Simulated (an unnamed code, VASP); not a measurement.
## One calculation of CsCl, two programs

```
Cs Cl
1.0
     0.00000    3.50655    3.50655
     3.50655    0.00000    3.50655
     3.50655    3.50655    0.00000
Cs Cl
1 1
Direct
  0.00000 0.00000 0.00000
  0.50000 0.50000 0.50000
```

Alike in both runs: task single point; functional PBE; k mesh 4 × 4 × 4; no spin polarisation.

```csv
,VASP,unnamed code
version,VASP 6.6.1,unnamed code
potentials or method,"VASP PAW PBE potentials, release 64 (Cs_sv, Cl), cutoff 500 eV","scalar-relativistic, plane waves, PAW"
occupations,tetrahedron,tetrahedron-uncorrected
valence electrons in the cell,16,16
```

The unnamed code gave:

- gap on the k mesh at the Fermi level (eV): 4.91
- least direct gap on the mesh (eV): 4.93
- pressure (GPa): 0.4

What did VASP give for the same quantities?

gap on the k mesh at the Fermi level (eV): 4.91; least direct gap on the mesh (eV): 4.92; pressure (GPa): 0.4.

The unnamed code's warnings: band table not solved further.

Spin-orbit coupling is off throughout.

How long it took:

- unnamed code: 2.8 s of wall time on 1 thread (processor not recorded), started by `dft run input.yaml --threads 1 --pin off --max-ram 1331MiB --backend cpu --events-out ev --progress --plain --runs-dir out`.

Each run was timed once on a host shared with other jobs, which can slow it. A run may also have computed things that aren't shown. The unnamed code was a development build. These times show the scale of the cost.
